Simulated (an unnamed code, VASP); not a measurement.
## Two plane-wave programs on Te2Pt

File INCAR:

```
  ALGO = Normal
  DIPOL = 0.5 0.5 0.403
  EDIFF = 1E-6
  ENCUT = 400
  GGA = RP
  GGA_COMPAT = F
  IDIPOL = 3
  ISIF = 2
  ISMEAR = 0
  IVDW = 12
  LASPH = T
  LCHARG = F
  LDIPOL = T
  LREAL = F
  LWAVE = F
  NBANDS = 31
  NELM = 120
  NELMDL = -8
  PREC = Accurate
  SIGMA = 0.05
```

File KPOINTS:

```
k-points
0
Gamma
  9 9 1
```

Contents of POSCAR:

```
Te2Pt
1.0
    3.9734936749      0.0000000000      0.0000000000
   -1.9867468374      3.4411464642      0.0000000000
    0.0000000000      0.0000000000     23.1334658324
Te Pt
4 2
Direct
    0.6666666667      0.3333333333      0.1945233815
    0.3333333333      0.6666666667      0.3162834730
    0.5000000000      1.3333333333      0.4904899680
    0.1666666667      1.6666666667      0.6122500595
    0.0000000000      0.0000000000      0.2554034273
   -0.1666666667      1.0000000000      0.5513700138
```

Input for the unnamed code:

```yaml
crystal:
  lattice:
    - [3.9734936749, 0.0, 0.0]
    - [-1.9867468374, 3.4411464642, 0.0]
    - [0.0, 0.0, 23.1334658324]
  atoms:
    - { symbol: Te, position: [0.6666666667, 0.3333333333, 0.1945233815] }
    - { symbol: Pt, position: [0.0, 0.0, 0.2554034273] }
    - { symbol: Te, position: [0.3333333333, 0.6666666667, 0.316283473] }
    - { symbol: Te, position: [0.5, 1.3333333333, 0.490489968] }
    - { symbol: Pt, position: [-0.1666666667, 1.0, 0.5513700138] }
    - { symbol: Te, position: [0.1666666667, 1.6666666667, 0.6122500595] }
kpoints:
  mp_grid: { grid: [9, 9, 1] }
hamiltonian:
  xc: rpbe
  pseudopotentials: { kind: paw, paw: { folder: soft_1 } }
  dispersion: d3bj
scf:
  occupations: { method: gaussian, width: 0.05 }
output:
  forces: true
  eigenvalues: true
efield:
  axis: 3
  dipole_correction: true
  ramp_width: 0.04
```

Alike in both runs: task single point; functional RPBE; dispersion D3(BJ); k mesh 9 × 9 × 1; occupations gaussian, width 0.05 eV; no spin polarisation.

```csv
,VASP,unnamed code
version,VASP 6.6.1,unnamed code
potentials or method,"VASP PAW PBE potentials, release 64 (Te, Pt)","scalar-relativistic, plane waves, PAW"
plane-wave cutoff (eV),400,420
valence electrons in the cell,44,100
```

|  | VASP | unnamed code | unnamed code less VASP |
| --- | --- | --- | --- |
| gap on the k mesh at the Fermi level (eV) | 0.58 | 0.58 | +0.006 |
| rms of the force components (eV/Å) | 0.628 | 0.616 | -0.0125 |

VASP's potentials were made for PBE, not for RPBE. VASP's potentials hold 44 valence electrons a cell and the unnamed code's 100, so a difference there can come from the potentials and not from the codes.

Neither program's run includes spin-orbit coupling.

Cost of the runs:

- unnamed code: 77 s of wall time on 1 thread of an Intel Xeon Platinum 8259CL (Skylake/Cascade Lake), started by `dft run input.yaml --threads 1 --pin off --max-ram 3072MiB --backend cpu --events-out ev --progress --plain --runs-dir out`.

Each run was timed once on a host shared with other jobs, which can slow it. A run may also have computed things that aren't shown. The unnamed code was a development build.
